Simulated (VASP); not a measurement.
A run of VASP 6.6.1 is set up as follows.

The input INCAR:

```
PREC = Accurate
ENCUT = 520
EDIFF = 1E-6
ISMEAR = 0
SIGMA = 0.05
LREAL = Auto
LASPH = True
NELM = 150
ALGO = Normal
ISIF = 2
LWAVE = False
LCHARG = True
ISPIN = 2
MAGMOM = 0 0 0 0 0 0 0 0 0 0 0 0 0 0 0 0 0 0 0 0 0 0 0 0 0 0 0.11 0 0 0 0 0 0 0 0 0 0 0 0 0 0 0 0 0 0 0 0 0 0 0 0 0 0 0 0 0 0.1 0 0 0 0 0 0
LORBIT = 11
GGA = PE
IVDW = 12
LELF = True
LVHAR = True
NELECT = 251.0
NBANDS = 167
```

Contents of KPOINTS:

```
regular mesh
0
Gamma
  1 1 1
```

File POSCAR:

```
Si
1.0
   10.8600000000      0.0000000000      0.0000000000
    0.0000000000     10.8600000000      0.0000000000
    0.0000000000      0.0000000000     10.8600000000
Si
63
Direct
    0.4992816759      0.0016600368      0.0007209945
    0.6256388582      0.1245356354      0.1259558932
    0.7501348066      0.2498918048     -0.0003827808
    0.8873817680      0.3730023941      0.1123483425
    0.7508848066     -0.0022991713      0.2495109576
    0.8733556169      0.1240913444      0.3751582873
   -0.0002006446     -0.0002792818     -0.0000160221
    0.1235558011      0.1249105893      0.1258573665
    0.2406606814      0.2598361878      0.0025856354
    0.3747860037      0.3764070902      0.1259947514
    0.5005203499      0.5002790055      0.0002964088
    0.6275775322      0.6239205341      0.1239813076
    0.7567183241      0.7433206262     -0.0018067219
    0.8760291897      0.8722480663      0.1236891344
    0.2516927256      0.0002170350      0.2513376611
    0.3736802026      0.1261058011      0.3775925414
    0.4997589319      0.2478446593      0.2505302947
    0.6258221915      0.3747237569      0.3728167587
    0.7567380295      0.4981544199      0.2433962247
    0.8760580110      0.6236019337      0.3723354512
    0.5000289134      0.0003469613      0.5003966851
    0.6226629834      0.1260432781      0.6259704420
    0.7488711786      0.2487280847      0.4998769797
    0.8738315838      0.3752358195      0.6244576427
    0.7488300184     -0.0001194291      0.7487254144
    0.8737347145      0.1243287293      0.8752760589
    0.0440989871      0.4612719153     -0.0393556169
    0.1284003683      0.6124145488      0.1123244936
    0.2511023941      0.7514430018      0.0006895948
    0.3757452118      0.8758233886      0.1263542357
   -0.0005042357      0.2494209945      0.2504692449
    0.1246167587      0.3751718232      0.3749353591
    0.2510097606      0.5005767035      0.2513330571
    0.3757002762      0.6261861878      0.3757639963
    0.5019502762      0.7492975138      0.2494000921
    0.6245482505      0.8748484346      0.3748269797
    0.0000496317      0.0003976059      0.5004073665
    0.1227907919      0.1293956722      0.6294508287
    0.2480229282      0.2517346225      0.5024089319
    0.3679299263      0.3766427256      0.6314939227
    0.4990086556      0.5005483425      0.5019174033
    0.6255784530      0.6258883057      0.6244382136
    0.7508546961      0.7494595764      0.4977087477
    0.8732793738      0.8752488950      0.6239939227
    0.2480946593      0.0022096685      0.7516334254
    0.3683322284      0.1309984346      0.8765510129
    0.4972392265      0.2514499079      0.7514576427
    0.6243697974      0.3749716390      0.8749860037
    0.7500845304      0.4995358195      0.7498015654
    0.8871616943      0.6125832413      0.8727858195
    0.0019174954      0.7421178637      0.2422107735
    0.1237495396      0.8720711786      0.3719871087
   -0.0001416206      0.4999211786      0.4998766114
    0.1235953039      0.6259521179      0.6249026703
    0.2516872928      0.7512653775      0.5001156538
    0.3737267035      0.8774520258      0.6260033149
   -0.0021103131      0.2569168508      0.7571573665
    0.2399750460      0.5026789134      0.7607714549
    0.3749186004      0.6261780847      0.8764380295
    0.4998373849      0.7504650092      0.7478646409
    0.6259212707      0.8727946593      0.8746417127
   -0.0005365562      0.7505574586      0.7492941068
    0.1246276243      0.8749050645      0.8751684162
```

Potentials or basis: VASP PAW PBE potentials, release 64 (Si).

Run with:

```sh
$ cat potpaw_PBE.64/Si/POTCAR > POTCAR
$ mpirun -np 1 vasp_gam > vasp.out
```

Task: What does it give for the largest force?

Result: 0.577 eV/Å.

Task: Predict the dispersion energy per atom.

Result: -0.317 eV.

Forces in eV/Å, atoms in the order of the input:
```
Si   0.007 -0.005  0.002
Si   0.016  0.005 -0.012
Si   0.016  0.004 -0.002
Si   0.041  0.005 -0.029
Si   0.000  0.001 -0.004
Si   0.017  0.001 -0.005
Si   0.000 -0.006 -0.007
Si  -0.005  0.014 -0.013
Si   0.035 -0.034 -0.022
Si  -0.008  0.009 -0.010
Si   0.006  0.000 -0.001
Si   0.011 -0.002 -0.004
Si   0.012 -0.012 -0.006
Si   0.007 -0.004 -0.004
Si  -0.001  0.002 -0.008
Si   0.002 -0.001 -0.004
Si  -0.010 -0.002 -0.013
Si   0.011 -0.001 -0.016
Si   0.015 -0.008 -0.014
Si   0.008 -0.003 -0.004
Si  -0.001  0.002  0.002
Si   0.009  0.001  0.002
Si   0.003 -0.007 -0.004
Si   0.007  0.001  0.001
Si   0.001 -0.004 -0.008
Si   0.008  0.001  0.003
Si  -0.341  0.329  0.328
Si   0.006  0.001  0.000
Si  -0.013 -0.012  0.007
Si   0.003 -0.006 -0.007
Si  -0.010  0.005 -0.011
Si   0.004 -0.003 -0.007
Si  -0.012  0.008 -0.012
Si   0.003 -0.007 -0.005
Si  -0.004 -0.003 -0.004
Si   0.010 -0.001 -0.001
Si  -0.019 -0.010 -0.011
Si   0.025 -0.025 -0.024
Si  -0.010  0.000 -0.004
Si   0.015 -0.007 -0.013
Si   0.006  0.001 -0.005
Si   0.017 -0.012  0.006
Si  -0.001 -0.004  0.000
Si   0.016 -0.007  0.002
Si  -0.009 -0.004  0.000
Si   0.015 -0.014 -0.010
Si   0.001  0.003  0.003
Si   0.014 -0.001 -0.002
Si   0.014  0.001  0.004
Si   0.040 -0.029  0.009
Si  -0.007 -0.005 -0.005
Si   0.011 -0.011 -0.011
Si  -0.003 -0.009 -0.005
Si  -0.005 -0.011  0.014
Si  -0.002 -0.008  0.002
Si   0.003 -0.004  0.000
Si   0.007 -0.037 -0.035
Si   0.034 -0.026 -0.032
Si  -0.007 -0.007  0.009
Si  -0.010 -0.013 -0.001
Si   0.011 -0.017 -0.002
Si  -0.011 -0.009  0.006
Si   0.004 -0.006 -0.003
```

Caveat: the k points lie up to 0.58 Å⁻¹ apart; the cell carries a net charge on a neutralising background, which shifts energy and pressure.

The PBE+D3(BJ) single point behind this (63 atoms in its input) took 20 min of wall time on one MPI rank of Intel Xeon (Emerald Rapids). The host was shared, so the time is rough.
